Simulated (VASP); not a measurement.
# V (Im-3m) in VASP: single point with r2SCAN

Aim: the single point of V with r2SCAN.

All numbers are computed with VASP 6.6.1; they aren't measurements. Logs are shortened: lines on timing, memory, paths and dates and some standing lists are left out, and cuts for length are marked.

## (1) The cell of the first run

Symmetry: Im-3m, No. 229, cubic system. Conventional cell: a = 2.982 Å, b = 2.982 Å, c = 2.982 Å, α = 90.00°, β = 90.00°, γ = 90.00°. Within 3.4 Å of V (site symmetry m-3m) lie 14 V at 2.58 to 2.98 Å.

## (2) Single point, r2SCAN, collinear spin, ferromagnetic start

Input file POSCAR:

```
V
1.0
   -1.4912459429      1.4912459429      1.4912459429
    1.4912459429     -1.4912459429      1.4912459429
    1.4912459429      1.4912459429     -1.4912459429
V
1
Direct
    0.0000000000      0.0000000000      0.0000000000
```

Input file INCAR.step1:

```
SYSTEM = V
PREC = Accurate ; ENCUT = 520
ISMEAR = 0 ; SIGMA = 0.1
LREAL = .FALSE. ; LASPH = .TRUE.
NELM = 150 ; ISPIN = 2
MAGMOM = 0.24 ; LMAXMIX = 4
NBANDS = 16 ; GGA = PE
ALGO = Normal ; EDIFF = 1E-4
LWAVE = .TRUE. ; LCHARG = .FALSE.
```

Input file INCAR.step2:

```
SYSTEM = V
PREC = Accurate ; ENCUT = 520
EDIFF = 1E-7 ; ISMEAR = 0
SIGMA = 0.1 ; LREAL = .FALSE.
LASPH = .TRUE. ; NELM = 150
ALGO = Normal ; ISIF = 2
LWAVE = .FALSE. ; LCHARG = .TRUE.
ISPIN = 2 ; MAGMOM = 0.24
LORBIT = 11 ; LMAXMIX = 4
METAGGA = R2SCAN ; LMIXTAU = .TRUE.
LELF = .TRUE. ; LVHAR = .TRUE.
NBANDS = 16 ; ISTART = 1
```

Input file KPOINTS:

```
Automatic mesh
0
G
  20 20 20
  0 0 0
```

Potentials or basis: VASP PAW PBE potentials, release 64 (V_sv).

On the command line:

```bash
> cat potpaw_PBE.64/V_sv/POTCAR > POTCAR
> cp INCAR.step1 INCAR
> mpirun -np 1 vasp_std > vasp.out
> cp INCAR.step2 INCAR
> mpirun -np 1 vasp_std > vasp.out
```

OUTCAR:

```text
SYSTEM = V
   PREC = Accurate
   ENCUT = 520
   EDIFF = 1E-7
   ISMEAR = 0
   LREAL = .FALSE.
   LASPH = .TRUE.
   NELM = 150
   ISIF = 2
   ISPIN = 2
   LORBIT = 11
   METAGGA = R2SCAN
   ISTART = 1

 ion  position               nearest neighbor table
   1  0.000  0.000  0.000-

  LATTYP: Found a body centered cubic cell.
 ALAT       =     2.9824918858

  Lattice vectors:

 A1 = (  -1.4912459429,   1.4912459429,   1.4912459429)
 A2 = (   1.4912459429,  -1.4912459429,   1.4912459429)
 A3 = (   1.4912459429,   1.4912459429,  -1.4912459429)

Analysis of symmetry for initial positions (statically):
=====================================================================
 Subroutine PRICEL returns:
 Original cell was already a primitive cell.

 Routine SETGRP: Setting up the symmetry group for a
 body centered cubic supercell.

 Subroutine GETGRP returns: Found 48 space group operations
 (whereof 48 operations were pure point group operations)
 out of a pool of 48 trial point group operations.

The static configuration has the point symmetry O_h .

Analysis of symmetry for dynamics (positions and initial velocities):
=====================================================================
 Subroutine PRICEL returns:
 Original cell was already a primitive cell.

 Routine SETGRP: Setting up the symmetry group for a
 body centered cubic supercell.

 Subroutine GETGRP returns: Found 48 space group operations
 (whereof 48 operations were pure point group operations)
 out of a pool of 48 trial point group operations.

The dynamic configuration has the point symmetry O_h .

Analysis of structural, dynamic, and magnetic symmetry:
=====================================================================
 Subroutine PRICEL returns:
 Original cell was already a primitive cell.

 Routine SETGRP: Setting up the symmetry group for a
 body centered cubic supercell.

 Subroutine GETGRP returns: Found 48 space group operations
 (whereof 48 operations were pure point group operations)
 out of a pool of 48 trial point group operations.

The overall configuration has the point symmetry O_h .

 Subroutine INISYM returns: Found 48 space group operations
 (whereof 48 operations are pure point group operations),
 and found     1 'primitive' translations

----------------------------------------------------------------------------------------

                                     Primitive cell

  volume of cell :      13.2650

  direct lattice vectors                    reciprocal lattice vectors
    -1.491245943  1.491245943  1.491245943     0.000000000  0.335290099  0.335290099
     1.491245943 -1.491245943  1.491245943     0.335290099  0.000000000  0.335290099
     1.491245943  1.491245943 -1.491245943     0.335290099  0.335290099  0.000000000

  length of vectors
     2.582913740  2.582913740  2.582913740     0.474171805  0.474171805  0.474171805

  position of ions in fractional coordinates (direct lattice)
     0.000000000  0.000000000  0.000000000

  ion indices of the primitive-cell ions
   primitive index   ion index
                 1           1

----------------------------------------------------------------------------------------

 KPOINTS: Automatic mesh

Automatic generation of k-mesh.
 Grid dimensions read from file:
 generate k-points for:   20   20   20

 Generating k-lattice:

  Cartesian coordinates                     Fractional coordinates (reciprocal lattice)
     0.000000000  0.016764505  0.016764505     0.050000000  0.000000000  0.000000000
     0.016764505  0.000000000  0.016764505     0.000000000  0.050000000  0.000000000
     0.016764505  0.016764505  0.000000000     0.000000000  0.000000000  0.050000000

  Length of vectors
     0.023708590  0.023708590  0.023708590

  Shift w.r.t. Gamma in fractional coordinates (k-lattice)
     0.000000000  0.000000000  0.000000000

 Subroutine IBZKPT returns following result:
 ===========================================

 Found    256 irreducible k-points:

 Following reciprocal coordinates:
            Coordinates               Weight
  0.000000  0.000000  0.000000      1.000000
  0.050000  0.000000  0.000000     12.000000
  0.100000  0.000000  0.000000     12.000000
  0.150000  0.000000  0.000000     12.000000
  0.200000  0.000000  0.000000     12.000000
  0.250000  0.000000  0.000000     12.000000
[... 16 lines left out ...]
  0.200000  0.100000  0.000000     48.000000
  0.250000  0.100000  0.000000     48.000000
 [... further k-points ...]
   k-points           NKPTS =    256   k-points in BZ     NKDIM =    256   number of bands    NBANDS=     16
   number of dos      NEDOS =    301   number of ions     NIONS =      1
   total plane-waves  NPLWV =   8000
   dimension x,y,z NGX =    20 NGY =   20 NGZ =   20
   dimension x,y,z NGXF=    40 NGYF=   40 NGZF=   40
   ions per type =               1
   NGX,Y,Z   is equivalent  to a cutoff of  12.87, 12.87, 12.87 a.u.
   NGXF,Y,Z  is equivalent  to a cutoff of  25.75, 25.75, 25.75 a.u.
 SYSTEM =  V
   PREC   = accura    normal or accurate (medium, high low for compatibility)
   ISTART =      1    job   : 0-new  1-cont  2-samecut
   ICHARG =      0    charge: 1-file 2-atom 10-const
   ISPIN  =      2    spin polarized calculation?
   LNONCOLLINEAR =      F non collinear calculations
   LSORBIT =      F    spin-orbit coupling
   LASPH  =      T    aspherical Exc in radial PAW
   ENCUT  =  520.0 eV  38.22 Ry    6.18 a.u.   4.80  4.80  4.80*2*pi/ulx,y,z
   NELM   =    150;   NELMIN=  2; NELMDL=  0     # of ELM steps
   EDIFF  = 0.1E-06   stopping-criterion for ELM
   LREAL  =      F    real-space projection
   EDIFFG = 0.1E-05   stopping-criterion for IOM
   NSW    =      0    number of steps for IOM
   IBRION =     -1    ionic relax: 0-MD 1-quasi-New 2-CG
   NFREE  =      0    steps in history (QN), initial steepest desc. (CG)
   ISIF   =      2    stress and relaxation
   ISYM   =      2    0-nonsym 1-usesym 2-fastsym
   POTIM  = 0.5000    time-step for ionic-motion
   TEBEG  =    0.0;   TEEND  =   0.0 temperature during run
   PSTRESS=    0.0 pullay stress
   NELECT =      13.0000    total number of electrons
   NUPDOWN=      -1.0000    fix difference up-down
   EMIN   =  10.00;   EMAX   =-10.00  energy-range for DOS
   EFERMI =   0.00;   METHOD = LEGACY
   ISMEAR =     0;   SIGMA  =   0.10  broadening in eV -4-tet -1-fermi 0-gaus
   EFERMI_NEDOS =   21; number of points for ismear=-14 and -15
   IALGO  =     38    algorithm
   IMIX   =      4    mixing-type and parameters
     AMIX     =   0.40;   BMIX     =  1.00
     AMIX_MAG =   1.60;   BMIX_MAG =  1.00
  volume/ion in A,a.u.               =      13.27        89.52
  Fermi-wavevector in a.u.,A,eV,Ry     =   1.626123  3.072927 35.977551  2.644275
  Thomas-Fermi vector in A             =   2.719134
   LORBIT       =     11    0 simple, 1 ext, 2 COOP (PROOUT), +10 PAW based schemes
   METAGGA = R2SCAN    functional components
   LHFCALC =     F    Hartree Fock is set to
   AEXX    =    0.0000 exact exchange contribution
   IVDW    =     0    specifies the selected vdW correction
   LEPSILON=     F    determine dielectric tensor
   LRPA    =     F    only Hartree local field effects (RPA)
 spin polarized calculation
 Gauss-broadening in eV      SIGMA  =   0.10
  energy-cutoff  :      520.00
  volume of cell :       13.27
 maximum number of plane-waves:       370
   NGX =  9   NGY =  9   NGZ =  9

 number of electron      12.9999992 magnetization      -0.0000735

 Free energy of the ion-electron system (eV)
  ---------------------------------------------------
  ext. energy  EPLUGINS =         0.00000000
  ---------------------------------------------------
  free energy    TOTEN  =       -14.13353472 eV

  energy without entropy =      -14.12543671  energy(sigma->0) =      -14.12948572

 E-fermi :   9.8538     XC(G=0): -14.1598

 val. band max:        9.8497342743   @ k =  -0.1500   0.2500   0.0500
 cond. band min:       9.8567586161   @ k =  -0.3500   0.4000   0.1500
 fundamental gap:      0.0070243418
 Fermi energy:         9.8537854874

 spin component 1

 k-point     1 :       0.0000    0.0000    0.0000
  band No.  band energies     occupation
      1     -56.4461      1.00000
      2     -28.5709      1.00000
      3     -28.5708      1.00000
      4     -28.5708      1.00000
      5       2.7614      1.00000
      6      10.3420      0.00000
[... 8 lines left out ...]
     15      38.8204      0.00000
     16      43.3726      0.00000

 k-point     2 :       0.0500    0.0000    0.0000
  band No.  band energies     occupation
      1     -56.4408      1.00000
      2     -28.5961      1.00000
      3     -28.5784      1.00000
      4     -28.5710      1.00000
      5       2.8691      1.00000
      6      10.2950      0.00000
[... 8 lines left out ...]
     15      39.0451      0.00000
     16      42.1918      0.00000
[... 387 lines left out ...]
      5       5.3117      1.00000
      6       9.4339      1.00000
[... 8 lines left out ...]
     15      38.1647      0.00000
     16      40.0765      0.00000

 k-point    24 :       0.2500    0.1000    0.0000
  band No.  band energies     occupation
      1     -56.2941      1.00000
      2     -29.2344      1.00000
      3     -28.7815      1.00000
      4     -28.6088      1.00000
      5       5.9748      1.00000
      6       9.1874      1.00000
[... 8 lines left out ...]
     15      38.7469      0.00000
     16      39.9034      0.00000

 [... further k-points ...]

 spin component 2

 k-point     1 :       0.0000    0.0000    0.0000
  band No.  band energies     occupation
      1     -56.4462      1.00000
      2     -28.5709      1.00000
      3     -28.5709      1.00000
      4     -28.5709      1.00000
      5       2.7613      1.00000
      6      10.3419      0.00000
[... 8 lines left out ...]
     15      38.8204      0.00000
     16      43.3726      0.00000

 k-point     2 :       0.0500    0.0000    0.0000
  band No.  band energies     occupation
      1     -56.4409      1.00000
      2     -28.5962      1.00000
      3     -28.5785      1.00000
      4     -28.5711      1.00000
      5       2.8691      1.00000
      6      10.2949      0.00000
[... 8 lines left out ...]
     15      39.0451      0.00000
     16      42.1917      0.00000
[... 387 lines left out ...]
      5       5.3116      1.00000
      6       9.4338      1.00000
[... 8 lines left out ...]
     15      38.1646      0.00000
     16      40.0765      0.00000

 k-point    24 :       0.2500    0.1000    0.0000
  band No.  band energies     occupation
      1     -56.2942      1.00000
      2     -29.2345      1.00000
      3     -28.7816      1.00000
      4     -28.6089      1.00000
      5       5.9748      1.00000
      6       9.1873      1.00000
[... 8 lines left out ...]
     15      38.7469      0.00000
     16      39.9033      0.00000

 [... further k-points ...]
[... 5 lines left out ...]
  --------------------------------------------------------------------------------------
  -------------------------------------------------------------------------------------
  Total        0.0551145      0.0551145      0.0551145      0.0000000     -0.0000000      0.0000000
  in kB        6.6568438      6.6568438      6.6568438      0.0000000     -0.0000000      0.0000000
  external PRESSURE =       6.6568438 kB  Pullay stress =       0.0000000 kB

 VOLUME and BASIS-vectors are now :
 -----------------------------------------------------------------------------
  energy-cutoff  :      520.00
  volume of cell :       13.27
      direct lattice vectors                 reciprocal lattice vectors
    -1.491245943  1.491245943  1.491245943     0.000000000  0.335290099  0.335290099
     1.491245943 -1.491245943  1.491245943     0.335290099  0.000000000  0.335290099
     1.491245943  1.491245943 -1.491245943     0.335290099  0.335290099  0.000000000

 POSITION                                       TOTAL-FORCE (eV/Angst)
 -----------------------------------------------------------------------------------
      0.00000      0.00000      0.00000         0.000000      0.000000     -0.000000
 -----------------------------------------------------------------------------------
    total drift:                                0.000000     -0.000000      0.000000

  FREE ENERGIE OF THE ION-ELECTRON SYSTEM (eV)
  ---------------------------------------------------
  free  energy   TOTEN  =       -14.1335347220 eV

  energy  without entropy=      -14.1254367091  energy(sigma->0) =      -14.12948572

 total charge

# of ion       s       p       d       tot
------------------------------------------
    1        2.343   6.241   3.063  11.648

 magnetization (x)

# of ion       s       p       d       tot
------------------------------------------
    1       -0.000  -0.000  -0.000  -0.000
```

Wall time 9.2 min (1 thread of Intel Xeon 8259CL, shared host); peak memory 0.2 GiB.

Results:

```yaml
Free_energy: -14.1335 eV
Pressure: 0.7 GPa
Net_moment: 0.00 μB per cell
Valence_electrons_inside_the_program's_atomic_spheres: V 11.65
```

Levels at points of the mesh, in eV from the Fermi level:
Spin up:
```csv
k point,band 4,band 5,band 6,band 7,band 8,band 9,band 10,band 11
"(0.00, 0.00, 0.00)",-38.42,-7.09,0.49,0.49,0.49,2.71,2.71,21.36
"(0.50, 0.00, 0.00)",-38.43,-3.39,-1.18,1.57,2.69,3.10,4.37,10.80
"(0.50, 0.50, 0.50)",-39.09,-3.18,-3.18,3.96,3.96,3.96,10.79,10.79
```
Spin down:
| k point | band 5 | band 6 | band 7 | band 8 | band 9 | band 10 |
| --- | --- | --- | --- | --- | --- | --- |
| (0.00, 0.00, 0.00) | -7.09 | 0.49 | 0.49 | 0.49 | 2.71 | 2.71 |
| (0.50, 0.00, 0.00) | -3.39 | -1.18 | 1.57 | 2.69 | 3.10 | 4.37 |
| (0.50, 0.50, 0.50) | -3.18 | -3.18 | 3.96 | 3.96 | 3.96 | 10.79 |

Caveat: the PAW data sets were made with another functional, which shifts forces and pressure a little.
